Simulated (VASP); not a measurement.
# AlNi (P4/mmm) in VASP: single point with PBEsol

Aim: the single point of AlNi with PBEsol.

All numbers are computed with VASP 6.6.1; they aren't measurements. Logs are shortened: lines on timing, memory, paths and dates and some standing lists are left out, and cuts for length are marked.

### Step 1. The cell of the first run

The structure is tetragonal, space group P4/mmm (No. 123). Conventional cell: a = 3.111 Å, b = 3.111 Å, c = 2.651 Å, α = 90.00°, β = 90.00°, γ = 90.00°. Al (site symmetry 4/mmm) has 8 Ni at 2.57 Å and 6 Al at 2.65 to 3.11 Å within 3.4 Å. Within 3.4 Å of Ni (site symmetry 4/mmm) lie 8 Al at 2.57 Å and 6 Ni at 2.65 to 3.11 Å.

### Step 2. Single point, PBEsol (strain +0.080 along x and y, -0.080 along z)

INCAR reads:

```
SYSTEM = AlNi
PREC = Accurate
ENCUT = 600
EDIFF = 1E-6
ISMEAR = 0
SIGMA = 0.15
LREAL = .FALSE.
LASPH = .TRUE.
NELM = 120
ALGO = Normal
ISIF = 2
LWAVE = .FALSE.
LCHARG = .FALSE.
GGA = PS
NBANDS = 14
GGA_COMPAT = .FALSE.
```

KPOINTS reads:

```
regular mesh
0
G
  16 16 16
  0 0 0
```

POSCAR reads:

```
AlNi
1.0
    3.1114800000      0.0000000000      0.0000000000
    0.0000000000      3.1114800000      0.0000000000
    0.0000000000      0.0000000000      2.6505200000
Al Ni
1 1
Direct
    0.0000000000      0.0000000000      0.0000000000
    0.5000000000      0.5000000000      0.5000000000
```

Potentials or basis: VASP PAW PBE potentials, release 64 (Al, Ni).

Launch:

```bash
$ cat potpaw_PBE.64/Al/POTCAR potpaw_PBE.64/Ni/POTCAR > POTCAR
$ mpirun -np 1 vasp_std > vasp.out
```

OUTCAR:

```text
SYSTEM = AlNi
   PREC = Accurate
   ENCUT = 600
   EDIFF = 1E-6
   ISMEAR = 0
   LREAL = .FALSE.
   LASPH = .TRUE.
   NELM = 120
   ISIF = 2
   GGA = PS

 ion  position               nearest neighbor table
   1  0.000  0.000  0.000-   2 2.57   2 2.57   2 2.57   2 2.57   2 2.57   2 2.57   2 2.57   2 2.57

   2  0.500  0.500  0.500-   1 2.57   1 2.57   1 2.57   1 2.57   1 2.57   1 2.57   1 2.57   1 2.57

  LATTYP: Found a simple tetragonal cell.
 ALAT       =     3.1114800000
 C/A-ratio  =     0.8518518519

  Lattice vectors:

 A1 = (   3.1114800000,   0.0000000000,   0.0000000000)
 A2 = (   0.0000000000,   3.1114800000,   0.0000000000)
 A3 = (   0.0000000000,   0.0000000000,   2.6505200000)

Analysis of symmetry for initial positions (statically):
=====================================================================
 Subroutine PRICEL returns:
 Original cell was already a primitive cell.

 Routine SETGRP: Setting up the symmetry group for a
 simple tetragonal supercell.

 Subroutine GETGRP returns: Found 16 space group operations
 (whereof 16 operations were pure point group operations)
 out of a pool of 16 trial point group operations.

The static configuration has the point symmetry D_4h.

Analysis of symmetry for dynamics (positions and initial velocities):
=====================================================================
 Subroutine PRICEL returns:
 Original cell was already a primitive cell.

 Routine SETGRP: Setting up the symmetry group for a
 simple tetragonal supercell.

 Subroutine GETGRP returns: Found 16 space group operations
 (whereof 16 operations were pure point group operations)
 out of a pool of 16 trial point group operations.

The dynamic configuration has the point symmetry D_4h.

 Subroutine INISYM returns: Found 16 space group operations
 (whereof 16 operations are pure point group operations),
 and found     1 'primitive' translations

----------------------------------------------------------------------------------------

                                     Primitive cell

  volume of cell :      25.6605

  direct lattice vectors                    reciprocal lattice vectors
     3.111480000  0.000000000  0.000000000     0.321390464  0.000000000  0.000000000
     0.000000000  3.111480000  0.000000000     0.000000000  0.321390464  0.000000000
     0.000000000  0.000000000  2.650520000     0.000000000  0.000000000  0.377284457

  length of vectors
     3.111480000  3.111480000  2.650520000     0.321390464  0.321390464  0.377284457

  position of ions in fractional coordinates (direct lattice)
     0.000000000  0.000000000  0.000000000
     0.500000000  0.500000000  0.500000000
[... 91 lines left out ...]
   EFERMI =   0.00;   METHOD = LEGACY
   ISMEAR =     0;   SIGMA  =   0.15  broadening in eV -4-tet -1-fermi 0-gaus
   EFERMI_NEDOS =   21; number of points for ismear=-14 and -15
   IALGO  =     38    algorithm
   IMIX   =      4    mixing-type and parameters
     AMIX     =   0.40;   BMIX     =  1.00
     AMIX_MAG =   1.60;   BMIX_MAG =  1.00
  volume/ion in A,a.u.               =      12.83        86.58
  Fermi-wavevector in a.u.,A,eV,Ry     =   1.305071  2.466227 23.173594  1.703211
  Thomas-Fermi vector in A             =   2.435965
   LORBIT       =      0    0 simple, 1 ext, 2 COOP (PROOUT), +10 PAW based schemes
   GGA     = PS    functional components
   LHFCALC =     F    Hartree Fock is set to
   AEXX    =    0.0000 exact exchange contribution
   IVDW    =     0    specifies the selected vdW correction
   LEPSILON=     F    determine dielectric tensor
   LRPA    =     F    only Hartree local field effects (RPA)
 non-spin polarized calculation
 Gauss-broadening in eV      SIGMA  =   0.15
  energy-cutoff  :      600.00
  volume of cell :       25.66
 maximum number of plane-waves:       884
 NGX is ok and might be reduce to    28

 number of electron      12.9999993 magnetization

 Free energy of the ion-electron system (eV)
  ---------------------------------------------------
  ext. energy  EPLUGINS =         0.00000000
  ---------------------------------------------------
  free energy    TOTEN  =       -11.37939570 eV

  energy without entropy =      -11.36747830  energy(sigma->0) =      -11.37343700

 E-fermi :   9.0241     XC(G=0): -11.8265

 val. band max:        9.0232356452   @ k =   0.1250   0.0000   0.5000
 cond. band min:       9.0249635519   @ k =   0.3750   0.1875   0.3125
 fundamental gap:      0.0017279067
 Fermi energy:         9.0240992463

 k-point     1 :       0.0000    0.0000    0.0000
  band No.  band energies     occupation
      1      -1.6489      2.00000
      2       5.9873      2.00000
      3       6.0199      2.00000
      4       7.3155      2.00000
      5       7.7733      2.00000
      6       7.7733      2.00000
      7      12.4819      0.00000
      8      12.4819      0.00000
      9      16.2239      0.00000
     10      16.2628      0.00000
     11      18.2697      0.00000
     12      22.8631      0.00000
     13      26.8004      0.00000
     14      28.5669      0.00000
[... 377 lines left out ...]
      1       1.9562      2.00000
      2       2.6341      2.00000
      3       6.3170      2.00000
      4       6.5665      2.00000
      5       7.4770      2.00000
      6       7.7725      2.00000
      7       8.0386      2.00000
      8      14.2941      0.00000
      9      15.0224      0.00000
     10      19.6138      0.00000
     11      22.3087      0.00000
     12      22.6504      0.00000
     13      23.9432      0.00000
     14      24.0579      0.00000

 [... further k-points ...]

------------------------ aborting loop because EDIFF is reached ----------------------------------------

  FORCE on cell =-STRESS in cart. coord.  units (eV):
  Direction    XX          YY          ZZ          XY          YZ          ZX
  --------------------------------------------------------------------------------------
  -------------------------------------------------------------------------------------
  Total       -2.6257234     -2.6257234     -0.0195311      0.0000000      0.0000000      0.0000000
  in kB     -163.9435882   -163.9435882     -1.2194711      0.0000000      0.0000000      0.0000000
  external PRESSURE =    -109.7022158 kB  Pullay stress =       0.0000000 kB

 VOLUME and BASIS-vectors are now :
 -----------------------------------------------------------------------------
  energy-cutoff  :      600.00
  volume of cell :       25.66
      direct lattice vectors                 reciprocal lattice vectors
     3.111480000  0.000000000  0.000000000     0.321390464  0.000000000  0.000000000
     0.000000000  3.111480000  0.000000000     0.000000000  0.321390464  0.000000000
     0.000000000  0.000000000  2.650520000     0.000000000  0.000000000  0.377284457

 POSITION                                       TOTAL-FORCE (eV/Angst)
 -----------------------------------------------------------------------------------
      0.00000      0.00000      0.00000         0.000000      0.000000      0.000000
      1.55574      1.55574      1.32526         0.000000      0.000000      0.000000
 -----------------------------------------------------------------------------------
    total drift:                                0.000000      0.000000      0.000000

  FREE ENERGIE OF THE ION-ELECTRON SYSTEM (eV)
  ---------------------------------------------------
  free  energy   TOTEN  =       -11.3793956996 eV

  energy  without entropy=      -11.3674783018  energy(sigma->0) =      -11.37343700
```

Run time: 2 min. Hardware: 1 thread of Intel Xeon 8481C, shared host; peak memory 0.3 GiB.

Results:

```yaml
Free_energy: -11.3794 eV
Pressure: -11.0 GPa
Band_gap_on_the_k_mesh: zero (an odd number of electrons rules out a gap without spin polarisation)
```

Caveat: the cell differs from its parent crystal (strain +0.080 along x and y, -0.080 along z); the stress differs along the axes, from -16 to -0 GPa; the PAW data sets were made with another functional, which shifts forces and pressure a little. Spin polarisation is off, so any magnetic state and its effect on volume and gap are missing.
